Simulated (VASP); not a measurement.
Set up this calculation in VASP 6.6.1, as the native input.

* Task: single point
* Functional: PBE
* Potentials or basis: VASP PAW PBE potentials, release 64 (Re, S)
* Cutoff: 520 eV
* k mesh: 12 × 12 × 12
* Occupations: gaussian, width 0.05 eV
* Spin: collinear spin
* Starting moments: [0.05, 0.0] μB
* Dipole correction: no
* Further INCAR settings: ALGO = Normal; EDIFF = 1e-06; NBANDS = 18

The structure of ReS lies in POSCAR:

```
ReS
1.0
    0.0000000000      2.6007559290      2.6007559290
    2.6007559290      0.0000000000      2.6007559290
    2.6007559290      2.6007559290      0.0000000000
Re S
1 1
Direct
    0.0000000000      0.0000000000      0.0000000000
    0.2500000000      0.2500000000      0.2500000000
```

One way to write it, as run:

INCAR

```
SYSTEM = ReS
  PREC = Accurate
  ENCUT = 520
  EDIFF = 1E-6
  ISMEAR = 0
  SIGMA = 0.05
  LREAL = .FALSE.
  LASPH = .TRUE.
  NELM = 150
  ALGO = Normal
  ISIF = 2
  LWAVE = .FALSE.
  LCHARG = .FALSE.
  ISPIN = 2
  MAGMOM = 0.05 0
  LORBIT = 11
  LMAXMIX = 4
  GGA = PE
  NBANDS = 18
```

KPOINTS

```
regular mesh
0
G
  12 12 12
  0 0 0
```

Potentials or basis: VASP PAW PBE potentials, release 64 (Re, S).

Launch:

```console
$ cat potpaw_PBE.64/Re/POTCAR potpaw_PBE.64/S/POTCAR > POTCAR
$ mpirun -np 1 vasp_std > vasp.out
```

Results of the run:

- Pressure: 5.3 GPa
- Net moment: 0.02 μB per cell
- Valence electrons inside the program's atomic spheres: Re 6.23; S 3.69

Caveat: the cell stands under pressure.

Wall time 54 s on 1 thread of AMD EPYC 9R45 96-Core Processor (Zen 5), with other jobs on the host, peak memory 0.19 GiB.
